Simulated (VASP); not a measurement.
Set up this calculation in VASP 6.6.1, as the native input.

| Quantity | Value |
| --- | --- |
| Task | single point |
| Functional | PBEsol |
| Potentials or basis | VASP PAW PBE potentials, release 64 (Te, Bi_d) |
| Cutoff | 520 eV |
| k mesh | 8 × 4 × 1 |
| Occupations | gaussian, width 0.05 eV |
| Spin | no spin polarisation |
| Dipole correction | yes |
| Further INCAR settings | ALGO = Normal; EDIFF = 1e-06; NBANDS = 62; ISYM = 0 |

The structure of Bi4Te7 lies in POSCAR:

```
Bi4Te7
1.0
    4.3808388107      0.0000000000      0.0000000000
   -2.1904194054     10.1865714841      0.0000000000
    0.0000000000      0.0000000000     22.5291340220
Te Bi
7 4
Direct
    0.5231189703      0.0462379405      0.3329022763
    0.2129645735      0.4259291469      0.3679938597
    0.3563923374      0.7127846747      0.4649084167
    0.0462379405      0.0924758811      0.5000000000
    0.7360835437      0.4721670875      0.5350915833
    0.8795113076      0.7590226153      0.6320061403
    0.5693569108      0.1387138216      0.6670977237
    0.9326249402      0.8652498804      0.3997121319
    0.6367319706      0.2734639412      0.4331901445
    0.4557439105      0.9114878210      0.5668098555
    0.1598509409      0.3197018817      0.6002878681
```

The input as run:

INCAR

```
PREC = Accurate
ENCUT = 520
EDIFF = 1E-6
ISMEAR = 0
SIGMA = 0.05
LREAL = False
LASPH = True
NELM = 80
ALGO = Normal
ISIF = 2
LWAVE = False
LCHARG = True
LDIPOL = True
IDIPOL = 3
DIPOL = 0.5 0.5 0.500
GGA = PS
LELF = True
LVHAR = True
LVACPOTAV = True
ISYM = 0
NBANDS = 62
```

KPOINTS

```
regular mesh
0
Gamma
  8 4 1
```

Potentials or basis: VASP PAW PBE potentials, release 64 (Te, Bi_d).

The run is started by

```console
$ cat potpaw_PBE.64/Te/POTCAR potpaw_PBE.64/Bi_d/POTCAR > POTCAR
$ mpirun -np 1 vasp_std > vasp.out
```

Results of the run:

```json
{
  "Largest force": "1.086 eV/Å",
  "Band gap on the k mesh": "zero (bands 51 and 52 overlap by 0.09 eV)"
}
```

Caveat: the PAW data sets were made with another functional, which shifts forces and pressure a little; spin-orbit coupling is left out, which moves the levels of the heavy elements.

Wall time 29 min on 1 thread of Intel(R) Xeon(R) 6975P-C (Granite Rapids), on a shared host, peak memory 1.4 GiB.
